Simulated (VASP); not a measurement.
Input of a VASP 6.6.1 run:

File INCAR:

```
SYSTEM = Ta
PREC = Accurate
ENCUT = 400
EDIFF = 1E-6
ISMEAR = 0
SIGMA = 0.1
LREAL = .FALSE.
LASPH = .TRUE.
NELM = 120
ALGO = Normal
ISIF = 2
LWAVE = .FALSE.
LCHARG = .FALSE.
LDIPOL = .TRUE.
IDIPOL = 3
DIPOL = 0.5 0.5 0.316
NBANDS = 30
GGA_COMPAT = .FALSE.
NELMDL = -8
```

KPOINTS

```
Automatic mesh
0
G
  8 8 1
  0 0 0
```

File POSCAR:

```
Ta
1.0
    3.2528679937      0.0000000000      0.0000000000
    0.0000000000      3.2528679937      0.0000000000
    0.0000000000      0.0000000000     20.2137485622
Ta
4
Direct
    0.5000000000      0.5000000000      0.1978851170
    0.0000000000      0.0000000000      0.2783468875
    0.5000000000      0.5000000000      0.3580282239
    0.0000000000      0.0000000000      0.4310802885
```

Potentials or basis: VASP PAW LDA potentials, release 64 (Ta_pv).

Run with:

```bash
$ cat potpaw_LDA.64/Ta_pv/POTCAR > POTCAR
$ mpirun -np 1 vasp_std > vasp.out
```

(1) Predict the largest force.

(2) Predict the band gap on the k mesh.

## Answers

(1) 0.825 eV/Å.

(2) zero (bands 22 and 23 overlap by 0.46 eV).

Caveat: spin-orbit coupling is left out, which moves the levels of the heavy elements.

Time and hardware: the LDA single point behind this (4 atoms in its input) needed 2.4 min (wall time) on one MPI rank of Intel Xeon (Emerald Rapids). The host was shared with other jobs.
